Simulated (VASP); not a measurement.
## BaH2: single point with PBEsol

BaH2:

```
Ba H
1.0
     6.92521    0.00000    0.00000
     0.00000    4.24975    0.00000
     0.00000    0.00000    8.01212
Ba H
4 8
Direct
  0.73971 0.75000 0.11137
  0.76029 0.25000 0.61137
  0.23971 0.75000 0.38863
  0.26029 0.25000 0.88863
  0.35400 0.75000 0.08650
  0.14600 0.25000 0.58650
  0.85400 0.75000 0.41350
  0.64600 0.25000 0.91350
  0.95700 0.75000 0.82600
  0.54300 0.25000 0.32600
  0.45700 0.75000 0.67400
  0.04300 0.25000 0.17400
```

| Quantity | Value |
| --- | --- |
| Program | VASP 6.6.1 |
| Task | single point |
| Functional | PBEsol |
| Potentials or basis | VASP PAW PBE potentials, release 64 (Ba_sv, H) |
| Cutoff | 520 eV |
| k mesh | 4 × 7 × 4 |
| Occupations | fermi-dirac, width 0.05 eV |
| Spin | no spin polarisation |

The pressure is -2.5 GPa and the largest force is 0.292 eV/Å. The band gap on the k mesh is 2.77 eV (least direct gap 3.21 eV).

Forces in eV/Å, atoms in the order of the input:
```
Ba  -0.058  0.000 -0.137
Ba   0.058  0.000 -0.137
Ba  -0.058  0.000  0.137
Ba   0.058  0.000  0.137
H    0.068  0.000 -0.284
H   -0.068  0.000 -0.284
H    0.068  0.000  0.284
H   -0.068  0.000  0.284
H    0.118  0.000 -0.073
H   -0.118  0.000 -0.073
H    0.118  0.000  0.073
H   -0.118  0.000  0.073
```

Stress tensor (GPa, compression positive):
```
-2.20  0.00  0.00
 0.00 -3.12  0.00
 0.00  0.00 -2.17
```

Levels at points of the mesh, in eV from the valence-band top:
```csv
k point,band 21,band 22,band 23,band 24,band 25,band 26,band 27,band 28
"(0.00, 0.00, 0.00)",-0.66,-0.60,-0.22,0.00,3.39,3.63,3.97,4.26
"(0.50, 0.00, 0.00)",-0.52,-0.52,-0.15,-0.15,3.28,3.28,3.69,3.69
"(0.00, 0.00, 0.50)",-0.46,-0.46,-0.25,-0.25,3.21,3.21,3.56,3.56
"(0.50, 0.00, 0.50)",-0.59,-0.59,-0.35,-0.35,3.19,3.19,3.32,3.32
```

It took 5.3 min on 1 thread of Intel(R) Xeon(R) Platinum 8259CL CPU @ 2.50GHz (Skylake/Cascade Lake) (shared host), peak memory 0.46 GiB.

Caveat: the PAW data sets were made with another functional, which shifts forces and pressure a little; spin-orbit coupling is left out, which moves the levels of the heavy elements. A k mesh can miss the band edges.
